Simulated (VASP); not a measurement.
# NbAl2F3 (I4/mmm) in VASP: further runs

NbAl2F3 is run at these levels: PBE; tasks: single point.

All numbers are computed with VASP 6.6.1; they aren't measurements. Logs are shortened: lines on timing, memory, paths and dates and some standing lists are left out, and cuts for length are marked.

## (1) The cell of the first run

It takes space group I4/mmm (No. 139, tetragonal). Conventional cell: a = 4.382 Å, b = 4.382 Å, c = 9.275 Å, α = 90.00°, β = 90.00°, γ = 90.00°. Within 2.9 Å of Al (site symmetry -4m2) lie 4 F at 2.19 Å. Within 3.2 Å of Nb (site symmetry 4/mmm) lie 6 F at 2.28 to 3.10 Å and 8 Al at 3.19 Å. Within 2.9 Å of F (site symmetry 4mm) lie 4 Al at 2.19 Å and 1 Nb at 2.28 Å and 1 F at 2.35 Å. F (site symmetry 4/mmm) has 2 F at 2.35 Å and 4 Nb at 3.10 Å and 8 Al at 3.19 Å within 3.2 Å.

The cell was generated, and may not be a known phase.

## (2) Single point, PBE

Contents of INCAR:

```
SYSTEM = NbAl2F3
  PREC = Accurate
  ENCUT = 520
  EDIFF = 1E-6
  ISMEAR = 0
  SIGMA = 0.1
  LREAL = .False.
  LASPH = .True.
  NELM = 100
  ALGO = Normal
  ISIF = 2
  LWAVE = .False.
  LCHARG = .False.
  GGA = PE
  NBANDS = 29
```

Contents of KPOINTS:

```
regular mesh
0
Gamma
  6 6 6
  0 0 0
```

Contents of POSCAR:

```
NbAl2F3
1.0
   -2.1909676865      2.1909676865      4.6374182572
    2.1909676865     -2.1909676865      4.6374182572
    2.1909676865      2.1909676865     -4.6374182572
Al Nb F
2 1 3
Direct
    0.7500000000      0.2500000000      0.5000000000
    0.2500000000      0.7500000000      0.5000000000
    0.0000000000      0.0000000000      0.0000000000
    0.2462919957      0.2462919957      0.0000000000
    0.7537080043      0.7537080043      0.0000000000
    0.5000000000      0.5000000000      0.0000000000
```

Potentials or basis: VASP PAW PBE potentials, release 64 (Al, Nb_sv, F).

On the command line:

```
> cat potpaw_PBE.64/Al/POTCAR potpaw_PBE.64/Nb_sv/POTCAR potpaw_PBE.64/F/POTCAR > POTCAR
> mpirun -np 1 vasp_std > vasp.out
```

OUTCAR:

```text
SYSTEM = NbAl2F3
   PREC = Accurate
   ENCUT = 520
   EDIFF = 1E-6
   ISMEAR = 0
   LREAL = .False.
   LASPH = .True.
   NELM = 100
   ISIF = 2
   GGA = PE

 ion  position               nearest neighbor table
   1  0.750  0.250  0.500-   5 2.19   4 2.19   5 2.19   4 2.19   2 3.10   2 3.10   2 3.10   2 3.10
                             3 3.19   3 3.19   3 3.19   3 3.19
   2  0.250  0.750  0.500-   5 2.19   4 2.19   5 2.19   4 2.19   1 3.10   1 3.10   1 3.10   1 3.10
                             3 3.19   3 3.19   3 3.19   3 3.19
   3  0.000  0.000  0.000-   4 2.28   5 2.28   1 3.19   2 3.19   1 3.19   2 3.19   1 3.19   2 3.19
                             1 3.19   2 3.19
   4  0.246  0.246  0.000-   1 2.19   2 2.19   1 2.19   2 2.19   3 2.28
   5  0.754  0.754  0.000-   1 2.19   2 2.19   1 2.19   2 2.19   3 2.28
   6  0.500  0.500  0.000-

  LATTYP: Found a body centered tetragonal cell.
 ALAT       =     4.3819353730
 C/A-ratio  =     2.1166073264

  Lattice vectors:

 A1 = (  -2.1909676865,   2.1909676865,   4.6374182572)
 A2 = (   2.1909676865,  -2.1909676865,   4.6374182572)
 A3 = (   2.1909676865,   2.1909676865,  -4.6374182572)

Analysis of symmetry for initial positions (statically):
=====================================================================
 Subroutine PRICEL returns:
 Original cell was already a primitive cell.

 Routine SETGRP: Setting up the symmetry group for a
 body centered tetragonal supercell.

 Subroutine GETGRP returns: Found 16 space group operations
 (whereof 16 operations were pure point group operations)
 out of a pool of 16 trial point group operations.

The static configuration has the point symmetry D_4h.

Analysis of symmetry for dynamics (positions and initial velocities):
=====================================================================
 Subroutine PRICEL returns:
 Original cell was already a primitive cell.

 Routine SETGRP: Setting up the symmetry group for a
 body centered tetragonal supercell.

 Subroutine GETGRP returns: Found 16 space group operations
 (whereof 16 operations were pure point group operations)
 out of a pool of 16 trial point group operations.

The dynamic configuration has the point symmetry D_4h.

 Subroutine INISYM returns: Found 16 space group operations
 (whereof 16 operations are pure point group operations),
 and found     1 'primitive' translations

----------------------------------------------------------------------------------------

                                     Primitive cell

  volume of cell :      89.0447
[... 102 lines left out ...]
   NFREE  =      0    steps in history (QN), initial steepest desc. (CG)
   ISIF   =      2    stress and relaxation
   ISYM   =      2    0-nonsym 1-usesym 2-fastsym
   POTIM  = 0.5000    time-step for ionic-motion
   TEBEG  =    0.0;   TEEND  =   0.0 temperature during run
   PSTRESS=    0.0 pullay stress
   NELECT =      40.0000    total number of electrons
   NUPDOWN=      -1.0000    fix difference up-down
   EMIN   =  10.00;   EMAX   =-10.00  energy-range for DOS
   EFERMI =   0.00;   METHOD = LEGACY
   ISMEAR =     0;   SIGMA  =   0.10  broadening in eV -4-tet -1-fermi 0-gaus
   EFERMI_NEDOS =   21; number of points for ismear=-14 and -15
   IALGO  =     38    algorithm
   IMIX   =      4    mixing-type and parameters
     AMIX     =   0.40;   BMIX     =  1.00
     AMIX_MAG =   1.60;   BMIX_MAG =  1.00
  volume/ion in A,a.u.               =      14.84       100.15
  Fermi-wavevector in a.u.,A,eV,Ry     =   1.253792  2.369323 21.388275  1.571994
  Thomas-Fermi vector in A             =   2.387628
   LORBIT       =      0    0 simple, 1 ext, 2 COOP (PROOUT), +10 PAW based schemes
   GGA     = PE    functional components
   LHFCALC =     F    Hartree Fock is set to
   AEXX    =    0.0000 exact exchange contribution
   IVDW    =     0    specifies the selected vdW correction
   LEPSILON=     F    determine dielectric tensor
   LRPA    =     F    only Hartree local field effects (RPA)
 non-spin polarized calculation
 Gauss-broadening in eV      SIGMA  =   0.10
  energy-cutoff  :      520.00
  volume of cell :       89.04
 maximum number of plane-waves:      2416
 NGX is ok and might be reduce to    42

 number of electron      40.0000000 magnetization

 Free energy of the ion-electron system (eV)
  ---------------------------------------------------
  ext. energy  EPLUGINS =         0.00000000
  ---------------------------------------------------
  free energy    TOTEN  =       -26.60381892 eV

  energy without entropy =      -26.58124898  energy(sigma->0) =      -26.59253395

 E-fermi :   6.0336     XC(G=0): -10.2028

 val. band max:        6.0156933251   @ k =   0.5000   0.5000   0.3333
 cond. band min:       6.0410249535   @ k =  -0.1667   0.3333   0.1667
 fundamental gap:      0.0253316285
 Fermi energy:         6.0335515315

 k-point     1 :       0.0000    0.0000    0.0000
  band No.  band energies     occupation
      1     -49.7248      2.00000
      2     -25.8218      2.00000
      3     -25.7547      2.00000
      4     -25.7547      2.00000
      5     -20.7754      2.00000
      6     -20.3110      2.00000
[... 757 lines left out ...]
     28      11.9477      0.00000
     29      12.2735      0.00000

 [... further k-points ...]

------------------------ aborting loop because EDIFF is reached ----------------------------------------

  FORCE on cell =-STRESS in cart. coord.  units (eV):
  Direction    XX          YY          ZZ          XY          YZ          ZX
  --------------------------------------------------------------------------------------
  -------------------------------------------------------------------------------------
  Total       -0.1595978     -0.1595978      0.0249583      0.0000000     -0.0000000      0.0000000
  in kB       -2.8716357     -2.8716357      0.4490730      0.0000000     -0.0000000      0.0000000
  external PRESSURE =      -1.7647328 kB  Pullay stress =       0.0000000 kB

 VOLUME and BASIS-vectors are now :
 -----------------------------------------------------------------------------
  energy-cutoff  :      520.00
  volume of cell :       89.04
      direct lattice vectors                 reciprocal lattice vectors
    -2.190967687  2.190967687  4.637418257     0.000000000  0.228209664  0.107818612
     2.190967687 -2.190967687  4.637418257     0.228209664  0.000000000  0.107818612
     2.190967687  2.190967687 -4.637418257     0.228209664  0.228209664  0.000000000

 POSITION                                       TOTAL-FORCE (eV/Angst)
 -----------------------------------------------------------------------------------
      0.00000      2.19097      2.31871         0.000000      0.000000      0.000000
      2.19097      0.00000      2.31871         0.000000      0.000000      0.000000
      0.00000      0.00000      0.00000         0.000000      0.000000      0.000000
      0.00000      0.00000      2.28432        -0.000000     -0.000000      0.005769
      0.00000      0.00000      6.99052        -0.000000     -0.000000     -0.005769
      0.00000      0.00000      4.63742         0.000000      0.000000      0.000000
 -----------------------------------------------------------------------------------
    total drift:                               -0.000000     -0.000000      0.000000

  FREE ENERGIE OF THE ION-ELECTRON SYSTEM (eV)
  ---------------------------------------------------
  free  energy   TOTEN  =       -26.6038189182 eV

  energy  without entropy=      -26.5812489802  energy(sigma->0) =      -26.59253395
```

Run time: 3.7 min. Hardware: 1 thread of Oxide Virtual Turin-like, shared host; peak memory 0.25 GiB.

Results:

- Free energy: -26.6038 eV
- Pressure: -0.2 GPa
- Largest force: 0.006 eV/Å
- Band gap on the k mesh: zero (bands 20 and 21 overlap by 0.32 eV)

Forces on the atoms (eV/Å):
```
Al   0.000  0.000  0.000
Al   0.000  0.000  0.000
Nb   0.000  0.000  0.000
F    0.000  0.000  0.006
F    0.000  0.000 -0.006
F    0.000  0.000  0.000
```

Stress tensor (GPa, compression positive):
```
-0.29  0.00  0.00
 0.00 -0.29  0.00
 0.00  0.00  0.04
```

Levels at points of the mesh, in eV from the Fermi level:
```csv
k point,band 18,band 19,band 20,band 21,band 22,band 23
"(0.00, 0.00, 0.00)",-1.32,-0.89,0.10,0.10,0.44,0.91
"(0.50, 0.00, 0.00)",-1.53,-0.71,0.01,0.62,0.79,0.89
"(0.50, 0.50, 0.00)",-1.12,-0.55,-0.08,0.63,0.77,0.98
"(0.50, 0.50, 0.50)",-2.25,-2.00,-0.22,-0.22,0.59,1.80
```

## (3) Single point, PBE

This run uses another cell than the first one, of 16.45 Å³/atom.

Contents of INCAR:

```
SYSTEM = NbAl2F3
PREC = Accurate
ENCUT = 520
EDIFF = 1E-6
ISMEAR = 0
SIGMA = 0.1
LREAL = .FALSE.
LASPH = .TRUE.
NELM = 100
ALGO = Normal
ISIF = 2
LWAVE = .FALSE.
LCHARG = .TRUE.
GGA = PE
LELF = .TRUE.
LVHAR = .TRUE.
NBANDS = 29
```

Contents of KPOINTS:

```
regular mesh
0
G
  6 6 6
  0 0 0
```

Contents of POSCAR:

```
NbAl2F3
1.0
   -2.6087937800      2.6087937800      3.6266300700
    2.6087937800     -2.6087937800      3.6266300700
    2.6087937800      2.6087937800     -3.6266300700
Al Nb F
2 1 3
Direct
    0.7500000000      0.2500000000      0.5000000000
    0.2500000000      0.7500000000      0.5000000000
    0.0000000000      0.0000000000      0.0000000000
    0.2013608700      0.2013608700      0.0000000000
    0.7986391300      0.7986391300      0.0000000000
    0.5000000000      0.5000000000      0.0000000000
```

Potentials or basis: VASP PAW PBE potentials, release 64 (Al, Nb_sv, F).

On the command line:

```
> cat potpaw_PBE.64/Al/POTCAR potpaw_PBE.64/Nb_sv/POTCAR potpaw_PBE.64/F/POTCAR > POTCAR
> mpirun -np 1 vasp_std > vasp.out
```

Wall time 3.6 min (1 thread of Oxide Virtual Turin-like, shared host); peak memory 0.25 GiB.

Results (log left out):

* Free energy: -14.1880 eV
* Pressure: 65.3 GPa
* Largest force: 36.766 eV/Å
* Band gap on the k mesh: zero (bands 20 and 21 overlap by 0.76 eV)

Forces in eV/Å, atoms in the order of the input:
```
Al    0.000   0.000   0.000
Al    0.000   0.000   0.000
Nb    0.000   0.000   0.000
F     0.000   0.000  36.766
F     0.000   0.000 -36.766
F     0.000   0.000   0.000
```

Stress tensor (GPa, compression positive):
```
  6.87   0.00   0.00
  0.00   6.87   0.00
  0.00   0.00 182.19
```

Levels at points of the mesh, in eV from the Fermi level:
```
           k point  band 16  band 17  band 18  band 19  band 20  band 21  band 22  band 23  band 24  band 25
(0.00, 0.00, 0.00)    -2.94    -1.75    -1.75    -1.57    -0.19     2.09     2.09     3.74     3.88     3.88
(0.50, 0.00, 0.00)    -3.11    -2.45    -2.11    -0.69     0.11     1.05     1.20     1.78     2.48     3.49
(0.50, 0.50, 0.00)    -2.01    -1.85    -1.84    -1.54    -0.38    -0.05     0.24     0.80     2.98     3.96
(0.50, 0.50, 0.50)    -3.03    -3.03    -2.86    -1.45     0.39     1.21     1.21     2.29     3.78     3.78
```

Caveat: the stress differs along the axes, from 7 to 182 GPa; forces of over 1 eV/Å act on the atoms, so gaps and moduli don't describe the material at rest.

## (4) Single point, PBE

Contents of INCAR:

```
SYSTEM = NbAl2F3
PREC = Accurate
ENCUT = 520
EDIFF = 1E-6
ISMEAR = 0
SIGMA = 0.1
LREAL = .FALSE.
LASPH = .TRUE.
NELM = 100
ALGO = Fast
ISIF = 2
LWAVE = .FALSE.
LCHARG = .FALSE.
GGA = PE
NBANDS = 29
```

Contents of KPOINTS:

```
Automatic mesh
0
G
  12 12 12
  0 0 0
```

Contents of POSCAR:

```
NbAl2F3
1.0
   -2.1882927026      2.1882927026      4.6425648707
    2.1882927026     -2.1882927026      4.6425648707
    2.1882927026      2.1882927026     -4.6425648707
Al Nb F
2 1 3
Direct
    0.7500000000      0.2500000000      0.5000000000
    0.2500000000      0.7500000000      0.5000000000
    0.0000000000      0.0000000000      0.0000000000
    0.2469099188      0.2469099188      0.0000000000
    0.7530900812      0.7530900812      0.0000000000
    0.5000000000      0.5000000000      0.0000000000
```

On the command line:

```
> cat potpaw_PBE.64/Al/POTCAR potpaw_PBE.64/Nb_sv/POTCAR potpaw_PBE.64/F/POTCAR > POTCAR
> mpirun -np 1 vasp_std > vasp.out
```

Run time: 35 min. Hardware: 1 thread of Oxide Virtual Turin-like, shared host; peak memory 0.49 GiB.

It converged, with:

* Free energy: -26.6127 eV
* Pressure: -0.2 GPa
* Band gap on the k mesh: zero (bands 20 and 21 overlap by 0.53 eV)

Stress tensor (GPa, compression positive):
```
-0.30  0.00  0.00
 0.00 -0.30  0.00
 0.00  0.00 -0.09
```

Levels at points of the mesh, in eV from the Fermi level:
| k point | band 17 | band 18 | band 19 | band 20 | band 21 | band 22 | band 23 | band 24 |
| --- | --- | --- | --- | --- | --- | --- | --- | --- |
| (0.00, 0.00, 0.00) | -2.82 | -1.31 | -0.87 | 0.11 | 0.11 | 0.45 | 0.91 | 1.75 |
| (0.50, 0.00, 0.00) | -1.81 | -1.52 | -0.71 | 0.02 | 0.63 | 0.80 | 0.90 | 1.77 |
| (0.50, 0.50, 0.00) | -1.36 | -1.12 | -0.53 | -0.06 | 0.64 | 0.79 | 0.98 | 1.23 |
| (0.50, 0.50, 0.50) | -2.56 | -2.25 | -1.99 | -0.22 | -0.22 | 0.60 | 1.80 | 2.32 |

## (5) Overview

| cell | k mesh | gap on the mesh (eV) | pressure (GPa) | largest force (eV/Å) |
| --- | --- | --- | --- | --- |
| a = 5.577 Å, angles 133.7, 133.7, 67.5°, 6 atoms, atomic positions A | 6 × 6 × 6 | none | -0.2 | 0.01 |
| a = 5.173 Å, angles 119.4, 119.4, 91.0°, 6 atoms, atomic positions B | 6 × 6 × 6 | none | 65.3 | 36.77 |
| a = 5.579 Å, angles 133.8, 133.8, 67.4°, 6 atoms, atomic positions C | 12 × 12 × 12 | none | -0.2 | - |

Alike in all rows: task single point; level PBE; potentials or basis VASP PAW PBE potentials, release 64 (Al, Nb_sv, F); no spin polarisation; cutoff (eV) 520; smearing gaussian 0.1 eV.

Caveats: the stress differs along the axes, from 7 to 182 GPa (at least some runs); forces of over 1 eV/Å act on the atoms, so gaps and moduli don't describe the material at rest (at least some runs).

Absolute energies hang on the potentials; compare differences alone.

The gap in the log of VASP goes by the Fermi energy; the results here count the filled bands.